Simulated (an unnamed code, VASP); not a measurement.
PbI2: VASP beside the unnamed code

```
CELL_PARAMETERS angstrom
4.55500 0.00000 0.00000
-2.27750 3.94475 0.00000
0.00000 0.00000 6.97700
ATOMIC_POSITIONS crystal
Pb 0.00000 0.00000 0.00000
I 0.66667 0.33333 0.73500
I 0.33333 0.66667 0.26500
```

Alike in both runs: task single point; functional PBEsol; k mesh 7 × 7 × 4; occupations fermi-dirac, width 0.05 eV; no spin polarisation.

|  | VASP | unnamed code |
| --- | --- | --- |
| version | VASP 6.6.1 | unnamed code |
| potentials or method | VASP PAW PBE potentials, release 64 (Pb_d, I) | unnamed-code PAW |
| plane-wave cutoff (eV) | 500 | 420 |
| valence electrons in the cell | 28 | 48 |

```csv
,VASP,unnamed code,unnamed code less VASP
gap on the k mesh at the Fermi level (eV),2.12,2.12,+0.002
least direct gap on the mesh (eV),2.12,2.12,+0.002
pressure (GPa),0.0,0.1,0.00
"traceless stress, the component that is largest in VASP (GPa)",0.10,0.10,-0.002
rms of the force components (eV/Å),0.005,0.004,-0.0010
```

VASP's potentials were made for PBE, not for PBEsol. Atom by atom the forces differ by 0.001 eV/Å (rms over components). VASP's potentials hold 28 valence electrons a cell and the unnamed code's 48, so a difference there can come from the potentials and not from the codes.

Neither program's run includes spin-orbit coupling. Noted on the unnamed code's run: odd divisions of the mesh miss points on the zone boundary, where band edges often lie, so the gap on the mesh can be too wide.

Cost of the runs:

- unnamed code: 5.1 s of wall time on 1 thread of an Intel Xeon at 2.3 GHz, started by `dft run input.yaml --threads 1 --pin off --max-ram 3584MiB --backend cpu --events-out ev --progress --plain --runs-dir out`.

Each run was timed once on a shared host, so it is rough. A run may also have computed things that aren't shown. The unnamed code was a development build. These times show the scale of the cost.
